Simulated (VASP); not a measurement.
# HfC (P1) in VASP: single point with PBE

Aim: the single point of HfC with PBE.

Everything below comes from runs of VASP 6.6.1. Logs are shortened: lines on timing, memory, paths and dates and some standing lists are left out, and cuts for length are marked.

## 1. The cell of the first run

The typed cell holds 2 atoms: a = 3.431 Å, b = 3.474 Å, c = 3.423 Å, α = 59.68°, β = 59.79°, γ = 60.11°.

## 2. Single point, PBE

POSCAR reads:

```
HfC
1.0
    0.0079860000      2.4227000000      2.4290140000
    2.4634660000     -0.0130900000      2.4500890000
    2.4301180000      2.4104280000      0.0202580000
C Hf
1 1
Direct
    0.0028770000      0.0620920000      0.9488870000
    0.4953540000      0.4565540000      0.5522950000
```

INCAR.step1 reads:

```
SYSTEM = HfC
PREC     = Accurate       ! precision mode
ENCUT    = 520            ! plane-wave cutoff, eV
EDIFF    = 1E-6           ! SCF threshold, eV
ISMEAR   = -1             ! smearing method
SIGMA    = 0.1            ! smearing width, eV
LREAL    = .False.        ! projectors in reciprocal space
LASPH    = .True.         ! aspherical terms in the spheres
NELM     = 120            ! most SCF steps
ALGO     = Normal         ! electronic algorithm
ISIF     = 2              ! what is computed and relaxed
LWAVE    = .False.        ! write WAVECAR
LCHARG   = .True.         ! write CHGCAR
LMAXMIX  = 4              ! l up to which the mixer works
GGA      = PE             ! functional
NBANDS   = 14             ! bands
GGA_COMPAT= .False.      
NEDOS    = 2001           ! points of the DOS
LORBIT   = 11             ! projections on sites
```

KPOINTS.step1 reads:

```
Automatic mesh
0
Gamma
  6 6 6
  0 0 0
```

INCAR.step2 reads:

```
SYSTEM = HfC
PREC     = Accurate       ! precision mode
ENCUT    = 520            ! plane-wave cutoff, eV
EDIFF    = 1E-6           ! SCF threshold, eV
ISMEAR   = -5             ! smearing method
SIGMA    = 0.1            ! smearing width, eV
LREAL    = .False.        ! projectors in reciprocal space
LASPH    = .True.         ! aspherical terms in the spheres
NELM     = 120            ! most SCF steps
ALGO     = Normal         ! electronic algorithm
ISIF     = 2              ! what is computed and relaxed
LWAVE    = .False.        ! write WAVECAR
LCHARG   = .False.        ! write CHGCAR
LMAXMIX  = 4              ! l up to which the mixer works
GGA      = PE             ! functional
LORBIT   = 10             ! projections on sites
NEDOS    = 2001           ! points of the DOS
ICHARG   = 11             ! starting density
GGA_COMPAT= .False.
```

KPOINTS.step2 reads:

```
Automatic mesh
0
Gamma
  9 9 9
  0 0 0
```

Potentials or basis: VASP PAW PBE potentials, release 64 (C, Hf_pv).

The run is started by

```bash
$ cat potpaw_PBE.64/C/POTCAR potpaw_PBE.64/Hf_pv/POTCAR > POTCAR
$ cp INCAR.step1 INCAR
$ cp KPOINTS.step1 KPOINTS
$ mpirun -np 1 vasp_std > vasp.out
$ cp INCAR.step2 INCAR
$ cp KPOINTS.step2 KPOINTS
$ mpirun -np 1 vasp_std > vasp.out
```

OUTCAR:

```text
SYSTEM = HfC
   PREC = Accurate
   ENCUT = 520
   EDIFF = 1E-6
   ISMEAR = -5
   LREAL = .False.
   LASPH = .True.
   NELM = 120
   ISIF = 2
   GGA = PE
   LORBIT = 10
   ICHARG = 11

 ion  position               nearest neighbor table
   1  0.003  0.062  0.949-   2 2.17   2 2.21   2 2.46   2 2.48   2 2.67   2 2.71
   2  0.495  0.457  0.552-   1 2.17   1 2.21   1 2.46   1 2.48   1 2.67   1 2.71

  LATTYP: Found a triclinic cell.
 ALAT       =     3.4228711667
 B/A-ratio  =     2.4388452474
 C/A-ratio  =     1.0150675925
 COS(alpha) =     0.0000948361
 COS(beta)  =     0.5049026072
 COS(gamma) =     0.8131690784

  Lattice vectors:

 A1 = (  -2.4301180000,  -2.4104280000,  -0.0202580000)
 A2 = (  -4.8189020000,  -4.8216740000,   4.8183290000)
 A3 = (  -2.4634660000,   0.0130900000,  -2.4500890000)

Analysis of symmetry for initial positions (statically):
=====================================================================
 Subroutine PRICEL returns:
 Original cell was already a primitive cell.

 Routine SETGRP: Setting up the symmetry group for a
 triclinic supercell.

 Subroutine GETGRP returns: Found  1 space group operations
 (whereof  1 operations were pure point group operations)
 out of a pool of  2 trial point group operations.

The static configuration has the point symmetry C_1 .

Analysis of symmetry for dynamics (positions and initial velocities):
=====================================================================
 Subroutine PRICEL returns:
 Original cell was already a primitive cell.

 Routine SETGRP: Setting up the symmetry group for a
 triclinic supercell.

 Subroutine GETGRP returns: Found  1 space group operations
 (whereof  1 operations were pure point group operations)
 out of a pool of  2 trial point group operations.

The dynamic configuration has the point symmetry C_1 .

 Subroutine INISYM returns: Found  1 space group operations
 (whereof  1 operations are pure point group operations),
 and found     1 'primitive' translations

----------------------------------------------------------------------------------------

                                     Primitive cell

  volume of cell :      28.7575

  direct lattice vectors                    reciprocal lattice vectors
     0.007986000  2.422700000  2.429014000    -0.205373714  0.205306677  0.207591898
     2.463466000 -0.013090000  2.450089000     0.201891349 -0.205255504  0.204058192
     2.430118000  2.410428000  0.020258000     0.207515701  0.207397491 -0.207540640

  length of vectors
     3.430692070  3.474445595  3.422871167     0.356964411  0.352887637  0.359373904

  position of ions in fractional coordinates (direct lattice)
     0.002877000  0.062092000  0.948887000
     0.495354000  0.456554000  0.552295000

  ion indices of the primitive-cell ions
   primitive index   ion index
                 1           1
                 2           2

----------------------------------------------------------------------------------------

 KPOINTS: Automatic mesh

Automatic generation of k-mesh.
 Grid dimensions read from file:
 generate k-points for:    9    9    9

 Generating k-lattice:

  Cartesian coordinates                     Fractional coordinates (reciprocal lattice)
    -0.022819302  0.022811853  0.023065766     0.111111111 -0.000000000  0.000000000
     0.022432372 -0.022806167  0.022673132    -0.000000000  0.111111111 -0.000000000
     0.023057300  0.023044166 -0.023060071    -0.000000000 -0.000000000  0.111111111

  Length of vectors
     0.039662712  0.039209737  0.039930434

  Shift w.r.t. Gamma in fractional coordinates (k-lattice)
     0.000000000  0.000000000  0.000000000

 TETIRR: Found   2184 inequivalent tetrahedra from     4374

 Subroutine IBZKPT returns following result:
 ===========================================

 Found    365 irreducible k-points:

 Following reciprocal coordinates:
            Coordinates               Weight
  0.000000  0.000000  0.000000      1.000000
  0.111111 -0.000000 -0.000000      2.000000
  0.222222 -0.000000 -0.000000      2.000000
  0.333333 -0.000000 -0.000000      2.000000
  0.444444 -0.000000 -0.000000      2.000000
  0.000000  0.111111 -0.000000      2.000000
[... 16 lines left out ...]
 -0.111111  0.222222  0.000000      2.000000
  0.000000  0.333333 -0.000000      2.000000
 [... further k-points ...]
   k-points           NKPTS =    365   k-points in BZ     NKDIM =    365   number of bands    NBANDS=     11
   number of dos      NEDOS =   2001   number of ions     NIONS =      2
   total plane-waves  NPLWV =  21952
   dimension x,y,z NGX =    28 NGY =   28 NGZ =   28
   dimension x,y,z NGXF=    56 NGYF=   56 NGZF=   56
   ions per type =               1   1
   NGX,Y,Z   is equivalent  to a cutoff of  13.57, 13.40, 13.60 a.u.
   NGXF,Y,Z  is equivalent  to a cutoff of  27.14, 26.79, 27.20 a.u.
 SYSTEM =  HfC
   PREC   = accura    normal or accurate (medium, high low for compatibility)
   ISTART =      0    job   : 0-new  1-cont  2-samecut
   ICHARG =     11    charge: 1-file 2-atom 10-const
   ISPIN  =      1    spin polarized calculation?
   LNONCOLLINEAR =      F non collinear calculations
   LSORBIT =      F    spin-orbit coupling
   LASPH  =      T    aspherical Exc in radial PAW
   ENCUT  =  520.0 eV  38.22 Ry    6.18 a.u.   6.38  6.46  6.36*2*pi/ulx,y,z
   NELM   =    120;   NELMIN=  2; NELMDL=  0     # of ELM steps
   EDIFF  = 0.1E-05   stopping-criterion for ELM
   LREAL  =      F    real-space projection
   EDIFFG = 0.1E-04   stopping-criterion for IOM
   NSW    =      0    number of steps for IOM
   IBRION =     -1    ionic relax: 0-MD 1-quasi-New 2-CG
   NFREE  =      0    steps in history (QN), initial steepest desc. (CG)
   ISIF   =      2    stress and relaxation
   ISYM   =      2    0-nonsym 1-usesym 2-fastsym
   POTIM  = 0.5000    time-step for ionic-motion
   TEBEG  =    0.0;   TEEND  =   0.0 temperature during run
   PSTRESS=    0.0 pullay stress
   NELECT =      14.0000    total number of electrons
   NUPDOWN=      -1.0000    fix difference up-down
   EMIN   =  10.00;   EMAX   =-10.00  energy-range for DOS
   EFERMI =   0.00;   METHOD = LEGACY
   ISMEAR =    -5;   SIGMA  =   0.10  broadening in eV -4-tet -1-fermi 0-gaus
   EFERMI_NEDOS =   21; number of points for ismear=-14 and -15
   IALGO  =     38    algorithm
   IMIX   =      4    mixing-type and parameters
     AMIX     =   0.40;   BMIX     =  1.00
     AMIX_MAG =   1.60;   BMIX_MAG =  1.00
  volume/ion in A,a.u.               =      14.38        97.03
  Fermi-wavevector in a.u.,A,eV,Ry     =   1.287856  2.433695 22.566255  1.658573
  Thomas-Fermi vector in A             =   2.419845
   LORBIT       =     10    0 simple, 1 ext, 2 COOP (PROOUT), +10 PAW based schemes
   GGA     = PE    functional components
   LHFCALC =     F    Hartree Fock is set to
   AEXX    =    0.0000 exact exchange contribution
   IVDW    =     0    specifies the selected vdW correction
   LEPSILON=     F    determine dielectric tensor
   LRPA    =     F    only Hartree local field effects (RPA)
 non-spin polarized calculation
 Fermi weights with tetrahedron method with Bloechl corrections
  energy-cutoff  :      520.00
  volume of cell :       28.76
 maximum number of plane-waves:       789
 NGX is ok and might be reduce to    28

 number of electron      14.0000000 magnetization

 Free energy of the ion-electron system (eV)
  ---------------------------------------------------
  ext. energy  EPLUGINS =         0.00000000
  ---------------------------------------------------
  free energy    TOTEN  =       -20.47834034 eV

  energy without entropy =      -20.47834034  energy(sigma->0) =      -20.47834034

 E-fermi :   4.8236     XC(G=0): -11.5848

 val. band max:        4.8236091895   @ k =   0.1111   0.1111   0.1111
 cond. band min:       5.4611817403   @ k =   0.3333   0.3333  -0.0000
 fundamental gap:      0.6375725508
 Fermi energy:         4.8236036352

 k-point     1 :       0.0000    0.0000    0.0000
  band No.  band energies     occupation
      1     -25.2362      2.00000
      2     -25.2123      2.00000
      3     -25.1708      2.00000
      4      -6.6259      2.00000
      5       4.1500      2.00000
      6       4.4803      2.00000
      7       4.6613      2.00000
      8       6.2742      0.00000
      9       7.3743      0.00000
     10       8.1051      0.00000
     11       9.1327      0.00000

 k-point     2 :       0.1111   -0.0000   -0.0000
  band No.  band energies     occupation
      1     -25.2637      2.00000
      2     -25.2188      2.00000
      3     -25.1998      2.00000
      4      -6.3717      2.00000
      5       3.3746      2.00000
      6       4.2652      2.00000
      7       4.8179      2.00000
      8       6.2231      0.00000
      9       7.0155      0.00000
     10       7.6751      0.00000
     11       9.8920      0.00000

 k-point     3 :       0.2222   -0.0000   -0.0000
  band No.  band energies     occupation
      1     -25.3761      2.00000
      2     -25.2348      2.00000
      3     -25.2281      2.00000
      4      -5.6692      2.00000
      5       2.0673      2.00000
      6       3.5958      2.00000
      7       4.3216      2.00000
      8       6.3874      0.00000
      9       7.2789      0.00000
     10       7.8341      0.00000
     11      11.5617      0.00000

 k-point     4 :       0.3333   -0.0000   -0.0000
  band No.  band energies     occupation
      1     -25.5139      2.00000
      2     -25.2526      2.00000
      3     -25.2463      2.00000
      4      -4.6960      2.00000
      5       0.7082      2.00000
      6       2.9407      2.00000
      7       3.4838      2.00000
      8       7.2375      0.00000
      9       8.2254      0.00000
     10       8.6536      0.00000
     11      12.1369      0.00000
[... 239 lines left out ...]
 k-point    22 :      -0.2222    0.2222   -0.0000
  band No.  band energies     occupation
      1     -25.4808      2.00000
      2     -25.3294      2.00000
      3     -25.2434      2.00000
      4      -4.6475      2.00000
      5       0.8828      2.00000
      6       2.8903      2.00000
      7       3.1186      2.00000
      8       7.3248      0.00000
      9       8.2523      0.00000
     10       9.6589      0.00000
     11      11.4108      0.00000

 k-point    23 :      -0.1111    0.2222    0.0000
  band No.  band energies     occupation
      1     -25.4370      2.00000
      2     -25.2610      2.00000
      3     -25.2150      2.00000
      4      -5.2956      2.00000
      5       1.5419      2.00000
      6       3.1121      2.00000
      7       3.4952      2.00000
      8       7.0077      0.00000
      9       7.9231      0.00000
     10       8.7247      0.00000
     11      11.3280      0.00000

 k-point    24 :       0.0000    0.3333   -0.0000
  band No.  band energies     occupation
      1     -25.5186      2.00000
      2     -25.2571      2.00000
      3     -25.1996      2.00000
      4      -4.8270      2.00000
      5       0.7883      2.00000
      6       2.7277      2.00000
      7       2.9968      2.00000
      8       8.0594      0.00000
      9       8.2623      0.00000
     10       8.8042      0.00000
     11      12.5611      0.00000

 [... further k-points ...]

------------------------ aborting loop because EDIFF is reached ----------------------------------------

  FORCE on cell =-STRESS in cart. coord.  units (eV):
  Direction    XX          YY          ZZ          XY          YZ          ZX
  --------------------------------------------------------------------------------------
  -------------------------------------------------------------------------------------
  Total       -4.4621322     -2.5561708     -1.9334499      0.2485510      0.2655701     -0.4042209
  in kB     -248.6006998   -142.4130498   -107.7191284     13.8476295     14.7958191    -22.5205355
  external PRESSURE =    -166.2442927 kB  Pullay stress =       0.0000000 kB

 VOLUME and BASIS-vectors are now :
 -----------------------------------------------------------------------------
  energy-cutoff  :      520.00
  volume of cell :       28.76
      direct lattice vectors                 reciprocal lattice vectors
     0.007986000  2.422700000  2.429014000    -0.205373714  0.205306677  0.207591898
     2.463466000 -0.013090000  2.450089000     0.201891349 -0.205255504  0.204058192
     2.430118000  2.410428000  0.020258000     0.207515701  0.207397491 -0.207540640

 POSITION                                       TOTAL-FORCE (eV/Angst)
 -----------------------------------------------------------------------------------
      2.45889      2.29338      0.17834        -0.017167      0.939468     -1.295014
      2.47080      2.52539      2.33301         0.017167     -0.939468      1.295014
 -----------------------------------------------------------------------------------
    total drift:                               -0.000125      0.000473     -0.003568

  FREE ENERGIE OF THE ION-ELECTRON SYSTEM (eV)
  ---------------------------------------------------
  free  energy   TOTEN  =       -20.4783403405 eV

  energy  without entropy=      -20.4783403405  energy(sigma->0) =      -20.47834034

 total charge

# of ion       s       p       d       tot
------------------------------------------
    1        0.868   1.470   0.000   2.338
    2        0.304   6.499   1.538   8.340
--------------------------------------------------
tot          1.172   7.969   1.538  10.678
```

Run time: 83 s. Hardware: 1 thread of Intel Xeon (Emerald Rapids), shared host; peak memory 0.26 GiB.

What came out:

| Item | Value |
| --- | --- |
| Valence electrons inside the program's atomic spheres | C 2.34; Hf 8.34 |

Levels at points of the mesh, in eV from the valence-band top:
| k point | band 4 | band 5 | band 6 | band 7 | band 8 | band 9 | band 10 | band 11 |
| --- | --- | --- | --- | --- | --- | --- | --- | --- |
| (0.00, 0.00, 0.00) | -11.45 | -0.67 | -0.34 | -0.16 | 1.45 | 2.55 | 3.28 | 4.31 |

Caveat: spin-orbit coupling is left out, which moves the levels of the heavy elements.
